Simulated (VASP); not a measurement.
# KBr (Pm-3m) in VASP: G0W0 quasiparticle levels with r2SCAN

Aim: the G0W0 quasiparticle levels of KBr with r2SCAN.

Everything below comes from runs of VASP 6.6.1. Logs are shortened: lines on timing, memory, paths and dates and some standing lists are left out, and cuts for length are marked.

### 1 The cell of the first run

Symmetry: Pm-3m, No. 221, cubic system. The conventional cell has a = 3.976 Å, b = 3.976 Å, c = 3.976 Å, α = 90.00°, β = 90.00°, γ = 90.00°. K (site symmetry m-3m) has 8 Br at 3.44 Å and 6 K at 3.98 Å within 4.5 Å. Br (site symmetry m-3m) has 8 K at 3.44 Å and 6 Br at 3.98 Å within 4.5 Å.

### 2 G0W0 quasiparticle levels, r2SCAN

Contents of POSCAR:

```
KBr
1.0
    3.9762553130      0.0000000000      0.0000000000
    0.0000000000      3.9762553130      0.0000000000
    0.0000000000      0.0000000000      3.9762553130
K Br
1 1
Direct
    0.0000000000      0.0000000000      0.0000000000
    0.5000000000      0.5000000000      0.5000000000
```

Contents of INCAR.step1:

```
PREC     = Accurate       # precision mode
ENCUT    = 500            # plane-wave cutoff, eV
EDIFF    = 1E-8           # SCF threshold, eV
ISMEAR   = 0              # smearing method
SIGMA    = 0.01           # smearing width, eV
LREAL    = False          # projectors in reciprocal space
LASPH    = True           # aspherical terms in the spheres
NELM     = 100            # most SCF steps
ALGO     = Normal         # electronic algorithm
LWAVE    = True           # write WAVECAR
LCHARG   = False          # write CHGCAR
METAGGA  = R2SCAN         # meta-GGA
LMIXTAU  = True
```

Contents of INCAR.step2:

```
PREC     = Accurate       # precision mode
ENCUT    = 500            # plane-wave cutoff, eV
EDIFF    = 1E-8           # SCF threshold, eV
ISMEAR   = 0              # smearing method
SIGMA    = 0.01           # smearing width, eV
LREAL    = False          # projectors in reciprocal space
LASPH    = True           # aspherical terms in the spheres
NELM     = 1              # most SCF steps
ALGO     = Exact          # electronic algorithm
LWAVE    = True           # write WAVECAR
LCHARG   = False          # write CHGCAR
METAGGA  = R2SCAN         # meta-GGA
LMIXTAU  = True         
NBANDS   = 91             # bands
LOPTICS  = True           # frequency-dependent dielectric function
ISTART   = 1
```

Contents of INCAR.step3:

```
PREC     = Accurate       # precision mode
ENCUT    = 500            # plane-wave cutoff, eV
EDIFF    = 1E-8           # SCF threshold, eV
ISMEAR   = 0              # smearing method
SIGMA    = 0.01           # smearing width, eV
LREAL    = False          # projectors in reciprocal space
LASPH    = True           # aspherical terms in the spheres
ALGO     = EVGW0          # electronic algorithm
LWAVE    = False          # write WAVECAR
LCHARG   = False          # write CHGCAR
METAGGA  = R2SCAN         # meta-GGA
LMIXTAU  = True         
NELMGW   = 1            
NBANDS   = 91             # bands
ENCUTGW  = 150.0          # cutoff of the response function
NOMEGA   = 96             # frequency points
PRECFOCK = Fast         
ISTART   = 1            
NBANDSGW = 16           
OMEGAMAX = 20
```

Contents of KPOINTS:

```
Automatic mesh
0
Gamma
  4 4 4
```

Potentials or basis: VASP PAW PBE potentials, release 64 (K_sv_GW, Br_GW).

On the command line:

```sh
$ cat potpaw_PBE.64/K_sv_GW/POTCAR potpaw_PBE.64/Br_GW/POTCAR > POTCAR
$ cp INCAR.step1 INCAR
$ mpirun -np 1 vasp_std > vasp.out
$ cp INCAR.step2 INCAR
$ mpirun -np 1 vasp_std > vasp.out
$ cp INCAR.step3 INCAR
$ mpirun -np 1 vasp_std > vasp.out
```

OUTCAR:

```text
PREC = Accurate
   ENCUT = 500
   EDIFF = 1E-8
   ISMEAR = 0
   LREAL = False
   LASPH = True
   METAGGA = R2SCAN
   NELMGW = 1
   ENCUTGW = 150.0
   PRECFOCK = Fast
   ISTART = 1

 ion  position               nearest neighbor table
   1  0.000  0.000  0.000-
   2  0.500  0.500  0.500-

  LATTYP: Found a simple cubic cell.
 ALAT       =     3.9762553130

  Lattice vectors:

 A1 = (   3.9762553130,   0.0000000000,   0.0000000000)
 A2 = (   0.0000000000,   3.9762553130,   0.0000000000)
 A3 = (   0.0000000000,   0.0000000000,   3.9762553130)

Analysis of symmetry for initial positions (statically):
=====================================================================
 Subroutine PRICEL returns:
 Original cell was already a primitive cell.

 Routine SETGRP: Setting up the symmetry group for a
 simple cubic supercell.

 Subroutine GETGRP returns: Found 48 space group operations
 (whereof 48 operations were pure point group operations)
 out of a pool of 48 trial point group operations.

The static configuration has the point symmetry O_h .

Analysis of symmetry for dynamics (positions and initial velocities):
=====================================================================
 Subroutine PRICEL returns:
 Original cell was already a primitive cell.

 Routine SETGRP: Setting up the symmetry group for a
 simple cubic supercell.

 Subroutine GETGRP returns: Found 48 space group operations
 (whereof 48 operations were pure point group operations)
 out of a pool of 48 trial point group operations.

The dynamic configuration has the point symmetry O_h .

 Subroutine INISYM returns: Found 48 space group operations
 (whereof 48 operations are pure point group operations),
 and found     1 'primitive' translations

----------------------------------------------------------------------------------------

                                     Primitive cell

  volume of cell :      62.8670

  direct lattice vectors                    reciprocal lattice vectors
     3.976255313  0.000000000  0.000000000     0.251492905  0.000000000  0.000000000
     0.000000000  3.976255313  0.000000000     0.000000000  0.251492905  0.000000000
     0.000000000  0.000000000  3.976255313     0.000000000  0.000000000  0.251492905

  length of vectors
     3.976255313  3.976255313  3.976255313     0.251492905  0.251492905  0.251492905

  position of ions in fractional coordinates (direct lattice)
     0.000000000  0.000000000  0.000000000
     0.500000000  0.500000000  0.500000000

  ion indices of the primitive-cell ions
   primitive index   ion index
                 1           1
                 2           2

----------------------------------------------------------------------------------------

 KPOINTS: Automatic mesh

Automatic generation of k-mesh.
 Grid dimensions read from file:
 generate k-points for:    4    4    4

 Generating k-lattice:

  Cartesian coordinates                     Fractional coordinates (reciprocal lattice)
     0.062873226  0.000000000  0.000000000     0.250000000  0.000000000  0.000000000
     0.000000000  0.062873226  0.000000000     0.000000000  0.250000000  0.000000000
     0.000000000  0.000000000  0.062873226     0.000000000  0.000000000  0.250000000

  Length of vectors
     0.062873226  0.062873226  0.062873226

  Shift w.r.t. Gamma in fractional coordinates (k-lattice)
     0.000000000  0.000000000  0.000000000

 Subroutine IBZKPT returns following result:
 ===========================================

 Found     10 irreducible k-points:

 Following reciprocal coordinates:
            Coordinates               Weight
  0.000000  0.000000  0.000000      1.000000
  0.250000  0.000000  0.000000      6.000000
  0.500000  0.000000  0.000000      3.000000
  0.250000  0.250000  0.000000     12.000000
  0.500000  0.250000  0.000000     12.000000
  0.500000  0.500000  0.000000      3.000000
  0.250000  0.250000  0.250000      8.000000
  0.500000  0.250000  0.250000     12.000000
  0.500000  0.500000  0.250000      6.000000
  0.500000  0.500000  0.500000      1.000000
   k-points           NKPTS =     10   k-points in BZ     NKDIM =     64   number of bands    NBANDS=     91
   number of dos      NEDOS =    301   number of ions     NIONS =      2
   total plane-waves  NPLWV =  27000
   dimension x,y,z NGX =    30 NGY =   30 NGZ =   30
   dimension x,y,z NGXF=    60 NGYF=   60 NGZF=   60
   ions per type =               1   1
   NGX,Y,Z   is equivalent  to a cutoff of  12.54, 12.54, 12.54 a.u.
   NGXF,Y,Z  is equivalent  to a cutoff of  25.09, 25.09, 25.09 a.u.
 SYSTEM =  unknown system
   PREC   = accura    normal or accurate (medium, high low for compatibility)
   ISTART =      1    job   : 0-new  1-cont  2-samecut
   ICHARG =      0    charge: 1-file 2-atom 10-const
   ISPIN  =      1    spin polarized calculation?
   LNONCOLLINEAR =      F non collinear calculations
   LSORBIT =      F    spin-orbit coupling
   LASPH  =      T    aspherical Exc in radial PAW
   ENCUT  =  500.0 eV  36.75 Ry    6.06 a.u.   7.25  7.25  7.25*2*pi/ulx,y,z
   NELM   =     60;   NELMIN=  2; NELMDL=  0     # of ELM steps
   EDIFF  = 0.1E-07   stopping-criterion for ELM
   LREAL  =      F    real-space projection
   EDIFFG = 0.1E-06   stopping-criterion for IOM
   NSW    =      0    number of steps for IOM
   IBRION =     -1    ionic relax: 0-MD 1-quasi-New 2-CG
   NFREE  =      0    steps in history (QN), initial steepest desc. (CG)
   ISIF   =      0    stress and relaxation
   ISYM   =      3    0-nonsym 1-usesym 2-fastsym
   POTIM  = 0.5000    time-step for ionic-motion
   TEBEG  =    0.0;   TEEND  =   0.0 temperature during run
   PSTRESS=    0.0 pullay stress
   NELECT =      16.0000    total number of electrons
   NUPDOWN=      -1.0000    fix difference up-down
   EMIN   =  10.00;   EMAX   =-10.00  energy-range for DOS
   EFERMI =   0.00;   METHOD = LEGACY
   ISMEAR =     0;   SIGMA  =   0.01  broadening in eV -4-tet -1-fermi 0-gaus
   EFERMI_NEDOS =   21; number of points for ismear=-14 and -15
   IALGO  =     38    algorithm
   IMIX   =      4    mixing-type and parameters
     AMIX     =   0.40;   BMIX     =  1.00
     AMIX_MAG =   1.60;   BMIX_MAG =  1.00
  volume/ion in A,a.u.               =      31.43       212.12
  Fermi-wavevector in a.u.,A,eV,Ry     =   1.037466  1.960527 14.644438  1.076336
  Thomas-Fermi vector in A             =   2.171905
   LORBIT       =      0    0 simple, 1 ext, 2 COOP (PROOUT), +10 PAW based schemes
   METAGGA = R2SCAN    functional components
   LHFCALC =     T    Hartree Fock is set to
   PRECFOCK=fast      Normal, Fast or Accurate (Low or Medium for compatibility)
   ENCUT4O =  -1.0   cutoff for four orbital integrals eV
   NKREDX  =     1    reduce k-point grid by
   NKREDY  =     1    reduce k-point grid by
   NKREDZ  =     1    reduce k-point grid by
   AEXX    =    1.0000 exact exchange contribution
   HFSCREEN=    0.0000 screening length (either q_TF or 0.3 A-1)
   HFSCREENC=   0.0000 screening length for correlation (either q_TF or 0.3 A-1)
   ENCUTFOCK=  -1.0 apply spherical cutoff to Coloumb kernel
   IVDW    =     0    specifies the selected vdW correction
   LEPSILON=     F    determine dielectric tensor
   LRPA    =     F    only Hartree local field effects (RPA)
   LRPAFORCE           =     F    calculate RPA forces
   ENCUTGW             = 150.0    cutoff for response function in eV
   ENCUTGWSOFT         = 120.0    soft cutoff for Coulomb kernel in GW response function in eV
   ENCUTLF             =  -1.0    cutoff for local field effects
   NELMGW              =     1    number of iterations in solving QP/BSE equation
   NELMHF              =     1    number of iterations in the inner HF iteration
   NKREDLFX            =     1    NKREDLFY  =   1   NKREDLFZ  =   1
 non-spin polarized calculation
 Gauss-broadening in eV      SIGMA  =   0.01
  energy-cutoff  :      500.00
  volume of cell :       62.87
 maximum number of plane-waves:      1628
 NGX is ok and might be reduce to    30
  NGX = 16; NGY = 16; NGZ = 16
   NGX = 15   NGY = 15   NGZ = 15
 maximum number of plane-waves:       280

 QP shifts <psi_nk| G(iteration)W_0 |psi_nk>: iteration 1
 for sc-GW calculations column KS-energies equals QP-energies in previous step
 and V_xc(KS)=  KS-energies - (<T + V_ion + V_H > + <T+V_H+V_ion>^1  + <V_x>^1)

 k-point   1 :       0.0000    0.0000    0.0000
  band No.  KS-energies  QP-energies   sigma(KS)   V_xc(KS)     V^pw_x(r,r')   Z            occupation Imag(sigma)

      1     -29.2915     -30.1411     -21.2617     -19.8803     -30.7079       0.6150       2.0000       0.3998
      2     -12.9093     -13.5681     -15.6644     -14.7419     -22.0861       0.7142       2.0000       1.2089
      3     -11.9373     -14.4096     -21.5202     -18.4783     -24.7105       0.8128       2.0000       0.0648
      4     -11.9373     -14.4096     -21.5202     -18.4783     -24.7105       0.8128       2.0000       0.0648
      5     -11.9373     -14.4096     -21.5202     -18.4783     -24.7105       0.8128       2.0000       0.0648
      6       0.1368      -1.1461     -14.7434     -13.1640     -16.5745       0.8122       2.0000       0.0352
[... 8 lines left out ...]
     15      13.5874      15.5530      -8.3527     -10.7893      -4.8719       0.8067       0.0000      -0.0704
     16      13.5874      15.5530      -8.3527     -10.7893      -4.8719       0.8067       0.0000      -0.0704

 k-point   2 :       0.2500    0.0000    0.0000
  band No.  KS-energies  QP-energies   sigma(KS)   V_xc(KS)     V^pw_x(r,r')   Z            occupation Imag(sigma)

      1     -29.2854     -30.1353     -21.2683     -19.8895     -30.7155       0.6164       2.0000       0.3981
      2     -12.9899     -13.8765     -16.3283     -15.0817     -22.3437       0.7112       2.0000       1.0436
      3     -11.9257     -14.3966     -21.5414     -18.5013     -24.7284       0.8128       2.0000       0.0620
      4     -11.9257     -14.3966     -21.5414     -18.5013     -24.7284       0.8128       2.0000       0.0620
      5     -11.8382     -14.0314     -20.8279     -18.1139     -24.3969       0.8081       2.0000       0.1976
      6      -0.9022      -2.3360     -13.7959     -12.0145     -15.6792       0.8048       2.0000       0.0404
[... 8 lines left out ...]
     15      11.7788      13.0968      -7.0864      -8.6625      -3.7660       0.8362       0.0000      -0.0609
     16      13.6782      14.7724      -7.5414      -8.8861      -3.9140       0.8137       0.0000      -0.0931

 k-point   3 :       0.5000    0.0000    0.0000
  band No.  KS-energies  QP-energies   sigma(KS)   V_xc(KS)     V^pw_x(r,r')   Z            occupation Imag(sigma)

      1     -29.2793     -30.1287     -21.2749     -19.8989     -30.7232       0.6173       2.0000       0.3964
      2     -13.0679     -14.1226     -16.7792     -15.3037     -22.5082       0.7148       2.0000       0.9222
      3     -11.9141     -14.3848     -21.5629     -18.5246     -24.7463       0.8132       2.0000       0.0588
      4     -11.9141     -14.3848     -21.5629     -18.5246     -24.7463       0.8132       2.0000       0.0588
      5     -11.7357     -13.7332     -20.3557     -17.8841     -24.1902       0.8082       2.0000       0.2912
      6      -1.6738      -3.2180     -13.3776     -11.4437     -15.4037       0.7985       2.0000       0.0497
[... 114 lines left out ...]
      1     -29.2625     -30.1164     -21.3001     -19.9229     -30.7429       0.6201       2.0000       0.3984
      2     -12.5427     -13.1921     -15.9738     -15.0584     -22.2429       0.7093       2.0000       1.1025
      3     -12.0816     -14.5726     -21.2911     -18.2272     -24.4864       0.8130       2.0000       0.0686
      4     -12.0816     -14.5726     -21.2911     -18.2272     -24.4864       0.8130       2.0000       0.0686
      5     -11.9801     -14.4564     -21.4590     -18.4116     -24.6433       0.8126       2.0000       0.0595
      6      -1.1144      -2.5744     -13.9920     -12.1748     -15.9927       0.8035       2.0000       0.0444
[... 8 lines left out ...]
     15      12.3445      15.4457      -9.7091     -13.4543      -6.2642       0.8280       0.0000      -0.0864
     16      12.4603      15.0644      -9.1234     -12.2661      -5.6431       0.8286       0.0000      -0.0836

 k-point  10 :       0.5000    0.5000    0.5000
  band No.  KS-energies  QP-energies   sigma(KS)   V_xc(KS)     V^pw_x(r,r')   Z            occupation Imag(sigma)

      1     -29.2570     -30.1117     -21.3086     -19.9305     -30.7493       0.6202       2.0000       0.3988
      2     -12.4655     -13.0952     -16.0407     -15.1285     -22.2796       0.6903       2.0000       1.0728
      3     -12.0614     -14.5459     -21.3323     -18.2738     -24.5188       0.8123       2.0000       0.0604
      4     -12.0614     -14.5459     -21.3323     -18.2738     -24.5188       0.8123       2.0000       0.0604
      5     -12.0614     -14.5459     -21.3323     -18.2738     -24.5188       0.8123       2.0000       0.0604
      6      -1.1446      -2.6002     -13.8548     -12.0407     -15.8480       0.8024       2.0000       0.0445
[... 8 lines left out ...]
     15      12.3950      15.5206      -9.7630     -13.5459      -6.3129       0.8262       0.0000      -0.0877
     16      12.3950      15.5206      -9.7630     -13.5459      -6.3129       0.8262       0.0000      -0.0877
```

It took 2.6 min on 1 thread of Intel Xeon 6975P-C (Granite Rapids), shared host; peak memory 0.84 GiB.

What came out:

```
Quasiparticle gap                                   : 6.58 eV
Least direct quasiparticle gap                      : 6.90 eV
Band gap of the starting levels on the mesh         : 4.76 eV
Least direct gap of the starting levels on the mesh : 5.04 eV
```

Caveat: the k points lie up to 0.40 Å⁻¹ apart; bands, screening cutoff and mesh are small and nothing is extrapolated, so the quasiparticle values aren't converged; the structure was generated, so it needn't be the stable form of KBr.
